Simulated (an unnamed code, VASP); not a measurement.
## Two plane-wave programs on InGa

Contents of POSCAR:

```
InGa
1.0
    0.0000000000      3.0212530000      3.0212530000
    3.0212530000      0.0000000000      3.0212530000
    3.0212530000      3.0212530000      0.0000000000
In Ga
1 1
Direct
    0.0000000000      0.0000000000      0.0000000000
    0.2500000000      0.2500000000      0.2500000000
```

Contents of INCAR.step1:

```
SYSTEM = InGa
ALGO     = Normal         ! electronic algorithm
EDIFF    = 1E-5           ! SCF threshold, eV
EDIFFG   = -0.005         ! ionic threshold
ENCUT    = 550            ! plane-wave cutoff, eV
GGA      = PE             ! functional
GGA_COMPAT= .FALSE.      
IBRION   = 2              ! ionic algorithm
ISIF     = 3              ! what is computed and relaxed
ISMEAR   = -1             ! smearing method
LASPH    = .TRUE.         ! aspherical terms in the spheres
LCHARG   = .FALSE.        ! write CHGCAR
LREAL    = .FALSE.        ! projectors in reciprocal space
LWAVE    = .TRUE.         ! write WAVECAR
NELM     = 120            ! most SCF steps
NELMIN   = 4            
NSW      = 100            ! ionic steps
PREC     = Accurate       ! precision mode
SIGMA    = 0.1            ! smearing width, eV
```

File INCAR.step2:

```
SYSTEM = InGa
ALGO     = Normal         ! electronic algorithm
EDIFF    = 1E-7           ! SCF threshold, eV
EDIFFG   = -0.01          ! ionic threshold
ENCUT    = 550            ! plane-wave cutoff, eV
GGA_COMPAT= .FALSE.      
IBRION   = 2              ! ionic algorithm
ISIF     = 3              ! what is computed and relaxed
ISMEAR   = -1             ! smearing method
ISTART   = 1            
LASPH    = .TRUE.         ! aspherical terms in the spheres
LCHARG   = .FALSE.        ! write CHGCAR
LMIXTAU  = .TRUE.       
LREAL    = .FALSE.        ! projectors in reciprocal space
LWAVE    = .FALSE.        ! write WAVECAR
METAGGA  = R2SCAN         ! meta-GGA
NELM     = 120            ! most SCF steps
NELMIN   = 4            
NSW      = 60             ! ionic steps
PREC     = Accurate       ! precision mode
SIGMA    = 0.1            ! smearing width, eV
```

KPOINTS

```
k-points
0
G
  5 5 5
  0 0 0
```

Input for the unnamed code:

```yaml
crystal:
  lattice:
    - [0.0, 3.021253, 3.021253]
    - [3.021253, 0.0, 3.021253]
    - [3.021253, 3.021253, 0.0]
  atoms:
    - { symbol: In, position: [0.0, 0.0, 0.0] }
    - { symbol: Ga, position: [0.25, 0.25, 0.25] }
  symmetry: { tolerance: 0.0003 }
kpoints:
  mp_grid: { grid: [5, 5, 5], shift: [0, 0, 0] }
magnetization:
  spin_polarized: false
scf:
  occupations: { method: fermi_dirac }
hamiltonian:
  pseudopotentials: { kind: paw }
  xc: r2scan
basis:
  ecutwfc: 500
output:
  forces: true
  stress: true
  eigenvalues: true
relax:
  max_steps: 40
  cell: {}
```

Alike in both runs: task relaxation of cell and atoms; functional r2SCAN; k mesh 5 × 5 × 5; no spin polarisation.

|  | VASP | unnamed code |
| --- | --- | --- |
| version | VASP 6.6.1 | unnamed code |
| potentials or method | VASP PAW PBE potentials, release 64 (In_d, Ga_d), cutoff 550 eV | PAW plane waves |
| occupations | fermi-dirac, width 0.1 eV | fermi-dirac |
| valence electrons in the cell | 26 | 26 |

The unnamed code gave:

- gap on the k mesh at the Fermi level, each at its own relaxed structure (eV): none
- relaxed volume (Å³/atom): 30.26
- relaxed length of the cell vector where the two differ most (Å): 4.407

Question: Estimate VASP's values.

Answer: gap on the k mesh at the Fermi level, each at its own relaxed structure (eV): none; relaxed volume (Å³/atom): 30.27; relaxed length of the cell vector where the two differ most (Å): 4.408.

VASP's potentials were made for PBE, not for r2SCAN. A gap of «none» marks a metal or a gap that the smearing closes.

The k mesh is coarse, so the values compare programs but aren't converged.

Run times:

- unnamed code: 27 s of wall time on 1 thread of an Arm Neoverse V1, started by `dft run input.yaml --threads 1 --pin off --max-ram 2560MiB --backend cpu --events-out ev --progress --plain --runs-dir out`.

Each run was timed once on a shared host, so it is rough. The unnamed code's time covers its whole relaxation, of 6 steps. The unnamed code was a development build.
